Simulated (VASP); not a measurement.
# ZrTi2B3 in VASP: notebook, part 2 of 2

VASP 6.6.1. Earlier steps stand in the parts before.

## Step 4: Relaxation of cell and atoms, PBE

This run uses another cell than the first one, of 13.76 Å³/atom.

File INCAR:

```
SYSTEM = ZrTi2B3
  ALGO = Normal
  EDIFF = 1E-7
  EDIFFG = -0.08
  ENCUT = 500
  GGA = PE
  GGA_COMPAT = .FALSE.
  IBRION = 2
  ISIF = 3
  ISMEAR = 0
  LASPH = .TRUE.
  LCHARG = .FALSE.
  LREAL = .FALSE.
  LWAVE = .FALSE.
  NELM = 120
  NELMIN = 4
  NSW = 36
  PREC = Accurate
  SIGMA = 0.2
```

File KPOINTS:

```
k-points
0
G
  5 5 3
  0 0 0
```

File POSCAR:

```
ZrTi2B3
1.0
    3.8602408800      0.0000000000      0.0000000000
   -1.9301204400      3.3430666600      0.0000000000
    0.0000000000      0.0000000000      6.3992168100
Zr Ti B
1 2 3
Direct
    0.0000000000      0.0000000000      0.5000000000
    0.3333333300      0.6666666700      0.5000000000
    0.6666666700      0.3333333300      0.5000000000
    0.0000000000      0.0000000000      0.8074495300
    0.0000000000      0.0000000000      0.1925504700
    0.0000000000      0.0000000000      0.0000000000
```

Potentials or basis: VASP PAW PBE potentials, release 64 (Zr_sv, Ti_sv, B).

The run is started by

```console
$ cat potpaw_PBE.64/Zr_sv/POTCAR potpaw_PBE.64/Ti_sv/POTCAR potpaw_PBE.64/B/POTCAR > POTCAR
$ mpirun -np 1 vasp_std > vasp.out
```

OUTCAR:

```text
SYSTEM = ZrTi2B3
   EDIFF = 1E-7
   EDIFFG = -0.08
   ENCUT = 500
   GGA = PE
   IBRION = 2
   ISIF = 3
   ISMEAR = 0
   LASPH = .TRUE.
   LREAL = .FALSE.
   NELM = 120
   NELMIN = 4
   NSW = 36
   PREC = Accurate

 ion  position               nearest neighbor table
   1  0.000  0.000  0.500-   4 1.97   5 1.97   2 2.23   3 2.23   2 2.23   3 2.23   3 2.23   2 2.23

   2  0.333  0.667  0.500-   3 2.23   1 2.23   3 2.23   1 2.23   1 2.23   3 2.23
   3  0.667  0.333  0.500-   2 2.23   1 2.23   2 2.23   1 2.23   1 2.23   2 2.23
   4  0.000  0.000  0.807-   6 1.23   1 1.97
   5  0.000  0.000  0.193-   6 1.23   1 1.97
   6  0.000  0.000  0.000-   4 1.23   5 1.23

  LATTYP: Found a hexagonal cell.
 ALAT       =     3.8602408800
 C/A-ratio  =     1.6577247402

  Lattice vectors:

 A1 = (   3.8602408800,   0.0000000000,   0.0000000000)
 A2 = (  -1.9301204400,   3.3430666600,   0.0000000000)
 A3 = (   0.0000000000,   0.0000000000,   6.3992168100)

Analysis of symmetry for initial positions (statically):
=====================================================================
 Subroutine PRICEL returns:
 Original cell was already a primitive cell.

 Routine SETGRP: Setting up the symmetry group for a
 hexagonal supercell.

 Subroutine GETGRP returns: Found 24 space group operations
 (whereof 24 operations were pure point group operations)
 out of a pool of 24 trial point group operations.

The static configuration has the point symmetry D_6h.

Analysis of symmetry for dynamics (positions and initial velocities):
[... 138 lines left out ...]
  energy-cutoff  :      500.00
  volume of cell :       82.58
 maximum number of plane-waves:      2110
   NGX = 15   NGY = 15   NGZ = 23

--------------------------------------- Ionic step        1  -------------------------------------------

 number of electron      44.9999996 magnetization

 Free energy of the ion-electron system (eV)
  ---------------------------------------------------
  ext. energy  EPLUGINS =         0.00000000
  ---------------------------------------------------
  free energy    TOTEN  =       -22.32113341 eV

  energy without entropy =      -22.22131312  energy(sigma->0) =      -22.27122326

 E-fermi :   5.6729     XC(G=0): -10.4067

 val. band max:        5.6673862474   @ k =   0.2000   0.0000   0.3333
 cond. band min:       5.6848421967   @ k =   0.2000   0.0000   0.0000
 fundamental gap:      0.0174559493
 Fermi energy:         5.6728970511
[... 721 lines left out ...]
     26       4.9055      0.00000
     27       5.2287      0.00000

[... ionic steps 4 to 14 ...]

--------------------------------------- Ionic step       15  -------------------------------------------

 number of electron      44.9999991 magnetization

------------------------ aborting loop because EDIFF is reached ----------------------------------------
[... 75 lines left out ...]
--------------------------------------- Ionic step       17  -------------------------------------------

 number of electron      44.9999984 magnetization

 Free energy of the ion-electron system (eV)
  ---------------------------------------------------
  ext. energy  EPLUGINS =         0.00000000
  ---------------------------------------------------
  free energy    TOTEN  =       -34.64507209 eV

  energy without entropy =      -34.51828181  energy(sigma->0) =      -34.58167695

 E-fermi :   1.6799     XC(G=0):  -8.0225

 val. band max:        1.6786002886   @ k =   0.0000   0.0000   0.3333
 cond. band min:       1.7496749556   @ k =   0.4000  -0.0000   0.3333
 fundamental gap:      0.0710746670
 Fermi energy:         1.6799117286
[... 331 lines left out ...]
  FREE ENERGIE OF THE ION-ELECTRON SYSTEM (eV)
  ---------------------------------------------------
  free  energy   TOTEN  =       -34.6450720880 eV

  energy  without entropy=      -34.5182818078  energy(sigma->0) =      -34.58167695

 reached required accuracy - stopping structural energy minimisation
```

CONTCAR:

```text
ZrTi2B3
   1.00000000000000
     4.7702144073810002   -0.0000000000000000   -0.0000000000000000
    -2.3851072036905001    4.1311268462087165    0.0000000000000000
     0.0000000000000000    0.0000000000000000    7.6510903144906655
  Zr              Ti              B
     1     2     3
Direct
     0.0000000000000000    0.0000000000000000    0.5000000000000000
     0.3333333300000021    0.6666666699999979    0.5000000000000000
     0.6666666699999979    0.3333333300000021    0.5000000000000000
     0.0000000000000000    0.0000000000000000    0.7936946049055400
     0.0000000000000000    0.0000000000000000    0.2063053950944602
     0.0000000000000000    0.0000000000000000    0.0000000000000000

  0.00000000E+00  0.00000000E+00  0.00000000E+00
  0.00000000E+00  0.00000000E+00  0.00000000E+00
  0.00000000E+00  0.00000000E+00  0.00000000E+00
  0.00000000E+00  0.00000000E+00  0.00000000E+00
  0.00000000E+00  0.00000000E+00  0.00000000E+00
  0.00000000E+00  0.00000000E+00  0.00000000E+00
```

Run time: 11 min. Hardware: 1 thread of Intel Xeon 8481C, shared host; peak memory 0.2 GiB.

What came out:

- Free energy: -34.6451 eV
- Relaxed volume: 25.13 Å³/atom
- Relaxed cell: a = 4.770 Å, b = 4.770 Å, c = 7.651 Å, α = 90.00°, β = 90.00°, γ = 120.00°
- Space group after relaxing (to 0.1 Å): P6/mmm (No. 191)
- Energy gained by relaxing: 2054.0 meV/atom
- Ionic steps: 17
- Pressure after relaxing: -0.2 GPa
- Largest force after relaxing: 0.010 eV/Å
- Band gap on the k mesh: zero (an odd number of electrons rules out a gap without spin polarisation)

Forces on the atoms (eV/Å):
```
Zr   0.000  0.000  0.000
Ti   0.000  0.000  0.000
Ti   0.000  0.000  0.000
B    0.000  0.000  0.010
B    0.000  0.000 -0.010
B    0.000  0.000  0.000
```

Stress tensor (GPa, compression positive):
```
-0.22  0.00  0.00
 0.00 -0.22  0.00
 0.00  0.00 -0.06
```

Step by step:
| step | energy change (eV) | largest force (eV/Å) | pressure (GPa) | volume (Å³) |
| --- | --- | --- | --- | --- |
| 1 | 0.0000 | 15.4036 | 85.19 | 82.58 |
| 2 | -3.4715 | 6.3773 | 1.27 | 202.74 |
| 3 | -3.9653 | 6.5323 | 2.05 | 191.71 |
| 4 | -4.3812 | 6.7330 | 2.76 | 182.42 |
| 5 | -6.6600 | 9.5356 | 13.55 | 126.20 |
| 6 | -6.6199 | 9.0155 | 32.36 | 102.91 |
| 7 | -6.6829 | 9.9489 | 17.68 | 119.05 |
| 8 | -9.8476 | 1.8978 | -8.33 | 183.88 |
| 9 | -10.3992 | 3.1419 | -4.59 | 161.65 |
| 10 | -10.4038 | 3.3214 | -4.07 | 159.53 |
| 11 | -12.1982 | 1.9564 | -0.53 | 150.54 |
| 12 | -12.2459 | 0.9902 | 0.91 | 148.79 |
| 13 | -12.2480 | 1.1420 | 0.70 | 149.03 |
| 14 | -12.3035 | 0.7843 | 0.47 | 150.26 |
| 15 | -12.3131 | 0.2568 | 0.50 | 149.92 |
| 16 | -12.3197 | 0.1640 | -0.57 | 151.32 |
| 17 | -12.3239 | 0.0098 | -0.17 | 150.78 |

Final structure:
```yaml
crystal:
  lattice:
    - [4.77021, 0.00000, 0.00000]
    - [-2.38511, 4.13113, 0.00000]
    - [0.00000, 0.00000, 7.65109]
  atoms:
    - { symbol: Zr, position: [0.00000, 0.00000, 0.50000] }
    - { symbol: Ti, position: [0.33333, 0.66667, 0.50000] }
    - { symbol: Ti, position: [0.66667, 0.33333, 0.50000] }
    - { symbol: B, position: [0.00000, 0.00000, 0.79369] }
    - { symbol: B, position: [0.00000, 0.00000, 0.20631] }
    - { symbol: B, position: [0.00000, 0.00000, 0.00000] }
```

Levels at points of the mesh, in eV from the Fermi level:
| k point | band 21 | band 22 | band 23 | band 24 | band 25 | band 26 |
| --- | --- | --- | --- | --- | --- | --- |
| (0.00, 0.00, 0.00) | -0.30 | 0.00 | 0.00 | 0.11 | 0.11 | 0.77 |

Caveat: the k points lie up to 0.30 Å⁻¹ apart in the final cell, too coarse for converged energies and pressures of a metal; the volume moved by over 15 % at a fixed basis, so the end points are rough; an odd number of electrons without spin polarisation forces a metal; a magnetic or distorted state may lie lower.

## Step 5: Single point, PBE

This run uses another cell than the first one, of 13.27 Å³/atom.

File INCAR:

```
SYSTEM = ZrTi2B3
PREC = Accurate
ENCUT = 500
EDIFF = 1E-6
ISMEAR = 0
SIGMA = 0.2
LREAL = .False.
LASPH = .True.
NELM = 120
ALGO = Normal
ISIF = 2
LWAVE = .False.
LCHARG = .False.
GGA = PE
NBANDS = 32
GGA_COMPAT = .False.
```

File KPOINTS:

```
regular mesh
0
Gamma
  5 5 3
  0 0 0
```

File POSCAR:

```
ZrTi2B3
1.0
    3.0729438476      0.0000000000      0.0000000000
   -1.5364719238      2.6612474364      0.0000000000
    0.0000000000      0.0000000000      9.7366341225
Zr Ti B
1 2 3
Direct
    0.0000000000      0.0000000000      0.5000000000
    0.0000000000      0.0000000000      0.7903695119
    0.0000000000      0.0000000000      0.2096304881
    0.3333333333      0.6666666667      0.0000000000
    0.6666666667      0.3333333333      0.0000000000
    0.0000000000      0.0000000000      0.0000000000
```

The run is started by

```console
$ cat potpaw_PBE.64/Zr_sv/POTCAR potpaw_PBE.64/Ti_sv/POTCAR potpaw_PBE.64/B/POTCAR > POTCAR
$ mpirun -np 1 vasp_std > vasp.out
```

Run time: 18 s. Hardware: 1 thread of Intel Xeon 8481C, shared host; peak memory 0.2 GiB.

It converged, with:

```
Free energy            : -42.0735 eV
Pressure               : 0.2 GPa
Largest force          : 0.019 eV/Å
Band gap on the k mesh : zero (an odd number of electrons rules out a gap without spin polarisation)
```

Forces in eV/Å, atoms in the order of the input:
```
Zr   0.000  0.000  0.000
Ti   0.000  0.000 -0.019
Ti   0.000  0.000  0.019
B    0.000  0.000  0.000
B    0.000  0.000  0.000
B    0.000  0.000  0.000
```

Levels at points of the mesh, in eV from the Fermi level:
```
           k point  band 18  band 19  band 20  band 21  band 22  band 23  band 24  band 25  band 26  band 27
(0.00, 0.00, 0.00)    -3.57    -3.57    -2.58    -2.45    -1.44    -0.56     0.83     0.83     1.06     1.06
```

Caveat: the k points lie up to 0.47 Å⁻¹ apart, too coarse for converged energies and pressures of a metal; an odd number of electrons without spin polarisation forces a metal; a magnetic or distorted state may lie lower.

## Step 6: Overview

| task | cell | k mesh | gap on the mesh (eV) | pressure (GPa) | largest force (eV/Å) |
| --- | --- | --- | --- | --- | --- |
| single point | a = 5.043, b = 5.043, c = 3.431 Å, angles 90.0, 90.0, 120.0°, 6 atoms, atomic positions A | 4 × 4 × 6 | none | 0.0 | - |
| single point | a = 4.810, b = 4.810, c = 4.604 Å, angles 90.0, 90.0, 120.0°, 6 atoms, atomic positions B | 4 × 4 × 5 | none | -0.1 | - |
| relaxation of cell and atoms | relaxed from a = 3.860, b = 3.860, c = 6.399 Å, angles 90.0, 90.0, 120.0°, 6 atoms, atomic positions C | 5 × 5 × 3 | none | -0.2 | 0.01 |
| single point | a = 3.073, b = 3.073, c = 9.737 Å, angles 90.0, 90.0, 120.0°, 6 atoms, atomic positions D | 5 × 5 × 3 | none | 0.2 | 0.02 |

Alike in all rows: level PBE; potentials or basis VASP PAW PBE potentials, release 64 (Zr_sv, Ti_sv, B); no spin polarisation; cutoff (eV) 500; smearing gaussian 0.2 eV.

Caveats: some runs use coarse meshes; an odd number of electrons without spin polarisation forces a metal; a magnetic or distorted state may lie lower; the volume moved by over 15 % at a fixed basis, so the end points are rough (at least some runs).

Total energies depend on the potentials used, so only differences within one code and one set of settings carry meaning.

The gap in the log of VASP goes by the Fermi energy; the results here count the filled bands.